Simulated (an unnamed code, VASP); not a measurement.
## Ni in VASP and in the unnamed code

INCAR

```
SYSTEM = Ni
  PREC = Accurate
  ENCUT = 600
  EDIFF = 1E-7
  ISMEAR = -1
  SIGMA = 0.1
  LREAL = .False.
  LASPH = .True.
  NELM = 150
  ALGO = Normal
  ISIF = 3
  LWAVE = .False.
  LCHARG = .False.
  ISPIN = 2
  MAGMOM = 1
  LORBIT = 11
  LMAXMIX = 4
  GGA = CA
  IBRION = 2
  NSW = 60
  EDIFFG = -0.005
```

File KPOINTS:

```
Automatic mesh
0
Gamma
  21 21 21
  0 0 0
```

File POSCAR:

```
Ni
1.0
    0.0000000000      1.7619589070      1.7619589070
    1.7619589070      0.0000000000      1.7619589070
    1.7619589070      1.7619589070      0.0000000000
Ni
1
Direct
    0.0000000000      0.0000000000      0.0000000000
```

Input for the unnamed code:

```yaml
crystal:
  lattice:
    - [0.0, 1.761958907, 1.761958907]
    - [1.761958907, 0.0, 1.761958907]
    - [1.761958907, 1.761958907, 0.0]
  atoms:
    - { symbol: Ni, position: [0.0, 0.0, 0.0], spin: 1.0 }
magnetization:
  spin_polarized: true
kpoints:
  mp_grid: { grid: [21, 21, 21] }
scf:
  occupations: { method: fermi_dirac, width: 0.1 }
hamiltonian:
  xc: lda
  pseudopotentials: { kind: paw }
output:
  forces: true
  stress: true
  write_density: true
  write_potential: true
  elf: true
  volumetric_format: npy
relax:
  f_tol: 0.005
  max_steps: 40
  cell: {}
```

Alike in both runs: task relaxation of cell and atoms; functional LDA; k mesh 21 × 21 × 21; occupations fermi-dirac, width 0.1 eV; collinear spin.

|  | VASP | unnamed code |
| --- | --- | --- |
| version | VASP 6.6.1 | unnamed code |
| potentials or method | VASP PAW LDA potentials, release 64 (Ni) | PAW with the unnamed code's default frozen-core files, scalar-relativistic |
| plane-wave cutoff (eV) | 600 | 420 |
| valence electrons in the cell | 10 | 18 |

The unnamed code gave:

| Quantity | Value |
| --- | --- |
| net moment per atom (μB) | 0.57 |
| size of the moment on the site where the two differ most (μB) | 0.59 |
| relaxed volume (Å³/atom) | 10.04 |
| relaxed length of the cell vector where the two differ most in proportion (Å) | 2.422 |

Problem. Estimate VASP's values.

Solution. net moment per atom (μB): 0.55; size of the moment on the site where the two differ most (μB): 0.55; relaxed volume (Å³/atom): 10.03; relaxed length of the cell vector where the two differ most in proportion (Å): 2.421.

LDA's correlation is that of Perdew and Zunger in VASP and of Perdew and Wang (1992) in the unnamed code. Site moments also hang on the region over which each program counts them. VASP's potentials hold 10 valence electrons a cell and the unnamed code's 18, so a difference there can come from the potentials and not from the codes.

How long it took:

- unnamed code: 9.6 s of wall time on 3 threads of an Intel Xeon 6975P-C (Granite Rapids), started by `dft run input.yaml --threads 3 --pin off --max-ram 9216MiB --backend cpu --events-out ev --progress --plain --runs-dir out`.

Each run was timed once on a host shared with other jobs, which can slow it. The unnamed code's time covers its whole relaxation, of 5 steps. The unnamed code was a development build. These times show the scale of the cost.
